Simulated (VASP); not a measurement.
# InB2 (R-3m) in VASP: further runs, part 2 of 2

VASP 6.6.1.

## (5) Single point, PBE

File INCAR:

```
ALGO     = Normal         # electronic algorithm
EDIFF    = 1E-6           # SCF threshold, eV
ENCUT    = 520            # plane-wave cutoff, eV
GGA      = PE             # functional
ISIF     = 2              # what is computed and relaxed
ISMEAR   = 0              # smearing method
LASPH    = True           # aspherical terms in the spheres
LCHARG   = False          # write CHGCAR
LREAL    = False          # projectors in reciprocal space
LWAVE    = False          # write WAVECAR
NBANDS   = 16             # bands
NELM     = 100            # most SCF steps
PREC     = Accurate       # precision mode
SIGMA    = 0.1            # smearing width, eV
```

File KPOINTS:

```
k-points
0
Gamma
  12 12 12
```

File POSCAR:

```
InB2
1.0
    1.9382735681      1.1190627663      3.2875708961
   -1.9382735681      1.1190627663      3.2875708961
    0.0000000000     -2.2381255326      3.2875708960
In B
1 2
Direct
    0.0000000000      0.0000000000      0.0000000000
    0.4189600930      0.4189600930      0.4189600930
    0.5810399070      0.5810399070      0.5810399070
```

Command:

```bash
$ cat potpaw_PBE.64/In_d/POTCAR potpaw_PBE.64/B/POTCAR > POTCAR
$ mpirun -np 1 vasp_std > vasp.out
```

Wall time 4.1 min (1 thread of Intel Xeon 8259CL, shared host); peak memory 0.24 GiB.

Results (log left out):

```yaml
Free_energy: -12.2851 eV
Pressure: 0.0 GPa
Largest_force: 0.013 eV/Å
Band_gap_on_the_k_mesh: zero (an odd number of electrons rules out a gap without spin polarisation)
```

Forces in eV/Å, atoms in the order of the input:
```
In   0.000  0.000  0.000
B    0.000  0.000 -0.013
B    0.000  0.000  0.013
```

Stress tensor (GPa, compression positive):
```
-0.03  0.00  0.00
 0.00 -0.03  0.00
 0.00  0.00  0.04
```

Levels at points of the mesh, in eV from the Fermi level:
```csv
k point,band 7,band 8,band 9,band 10,band 11,band 12
"(0.00, 0.00, 0.00)",-3.16,-0.66,-0.66,-0.47,3.01,3.01
"(0.50, 0.00, 0.00)",-7.43,-2.85,-0.44,-0.19,0.57,2.97
"(0.50, 0.50, 0.00)",-6.64,-4.23,-3.31,-2.31,0.87,5.88
"(0.50, 0.50, 0.50)",-8.72,-0.53,-0.53,1.77,2.12,2.12
```

Caveat: spin-orbit coupling is left out, which moves the levels of the heavy elements; an odd number of electrons without spin polarisation forces a metal; a magnetic or distorted state may lie lower.

## (6) Relaxation of cell and atoms, PBE

File INCAR:

```
PREC     = Accurate       # precision mode
ENCUT    = 600            # plane-wave cutoff, eV
EDIFF    = 1E-6           # SCF threshold, eV
ISMEAR   = 0              # smearing method
SIGMA    = 0.1            # smearing width, eV
LREAL    = F              # projectors in reciprocal space
LASPH    = T              # aspherical terms in the spheres
NELM     = 80             # most SCF steps
ALGO     = Normal         # electronic algorithm
ISIF     = 3              # what is computed and relaxed
LWAVE    = F              # write WAVECAR
LCHARG   = F              # write CHGCAR
GGA      = PE             # functional
IBRION   = 2              # ionic algorithm
NSW      = 100            # ionic steps
EDIFFG   = -0.01          # ionic threshold
```

File KPOINTS:

```
regular mesh
0
Gamma
  12 12 12
```

File POSCAR:

```
InB2
1.0
    1.9406547706      1.1204375542      3.2816702987
   -1.9406547706      1.1204375542      3.2816702987
    0.0000000000     -2.2408751085      3.2816702987
In B
1 2
Direct
    0.0000000000      0.0000000000      0.0000000000
    0.4184229526      0.4184229526      0.4184229526
    0.5815770474      0.5815770474      0.5815770474
```

Potentials or basis: VASP PAW PBE potentials, release 64 (In_d, B).

Command:

```bash
$ cat potpaw_PBE.64/In_d/POTCAR potpaw_PBE.64/B/POTCAR > POTCAR
$ mpirun -np 1 vasp_std > vasp.out
```

Wall time 12 min (1 thread of Intel Xeon 8259CL, shared host); peak memory 0.26 GiB.

It converged, with:

```yaml
Free_energy: -12.2864 eV
Relaxed_volume: 14.26 Å³/atom
Relaxed_cell: a = 3.977 Å, b = 3.977 Å, c = 3.977 Å, α = 58.33°, β = 58.33°, γ = 58.33°
Space_group_after_relaxing_to_0.1_Å: R-3m (No. 166)
Energy_gained_by_relaxing: 0.2 meV/atom
Ionic_steps: 6
Pressure_after_relaxing: 0.0 GPa
Band_gap_on_the_k_mesh: zero (an odd number of electrons rules out a gap without spin polarisation)
```

Step by step:
```csv
step,energy change (eV),largest force (eV/Å),pressure (GPa),volume (Å³)
1,0.0000,0.1175,-0.30,42.81
2,0.0002,0.1375,0.40,42.65
3,-0.0004,0.0069,-0.01,42.74
4,-0.0005,0.0079,0.05,42.72
5,-0.0005,0.0084,0.12,42.71
6,-0.0005,0.0017,0.02,42.77
```

Final structure:
```yaml
crystal:
  lattice:
    - [1.93790, 1.11885, 3.28748]
    - [-1.93790, 1.11885, 3.28748]
    - [0.00000, -2.23770, 3.28748]
  atoms:
    - { symbol: In, position: [0.00000, 0.00000, 0.00000] }
    - { symbol: B, position: [0.41892, 0.41892, 0.41892] }
    - { symbol: B, position: [0.58108, 0.58108, 0.58108] }
```

Levels at points of the mesh, in eV from the Fermi level:
```tsv
k point	band 7	band 8	band 9	band 10	band 11	band 12
(0.00, 0.00, 0.00)	-3.15	-0.66	-0.66	-0.47	3.01	3.01
(0.50, 0.00, 0.00)	-7.43	-2.86	-0.44	-0.19	0.57	2.97
(0.50, 0.50, 0.00)	-6.65	-4.23	-3.31	-2.31	0.87	5.88
(0.50, 0.50, 0.50)	-8.72	-0.52	-0.52	1.77	2.12	2.12
```

Caveat: spin-orbit coupling is left out, which moves the levels of the heavy elements; an odd number of electrons without spin polarisation forces a metal; a magnetic or distorted state may lie lower.

## (7) Summary

```tsv
task	cell	k mesh	cutoff (eV)	gap on the mesh (eV)	pressure (GPa)	relaxed volume (Å³/atom)	largest force (eV/Å)
single point	a = 3.974 Å, angles 58.5°, 3 atoms, atomic positions A	6 × 6 × 6	520	none	0.0	-	0.02
single point	a = 4.796 Å, angles 41.7°, 3 atoms, atomic positions B	6 × 6 × 6	520	none	9.5	-	3.05
relaxation of cell and atoms	relaxed from a = 4.796 Å, angles 41.7°, 3 atoms, atomic positions B	6 × 6 × 6	600	none	0.2	14.25	0.03
single point	a = 3.977 Å, angles 58.3°, 3 atoms, atomic positions C	12 × 12 × 12	520	none	0.0	-	0.01
relaxation of cell and atoms	relaxed from a = 3.974 Å, angles 58.5°, 3 atoms, atomic positions A	12 × 12 × 12	600	none	0.0	14.26	-
```

Alike in all rows: level PBE; potentials or basis VASP PAW PBE potentials, release 64 (In_d, B); no spin polarisation; smearing gaussian 0.1 eV.

Caveats: some runs use coarse meshes; spin-orbit coupling is left out, which moves the levels of the heavy elements; an odd number of electrons without spin polarisation forces a metal; a magnetic or distorted state may lie lower; a cell axis changed by over 15 % at a fixed basis, so the end point is rough (at least some runs).

Absolute energies hang on the potentials; compare differences alone.
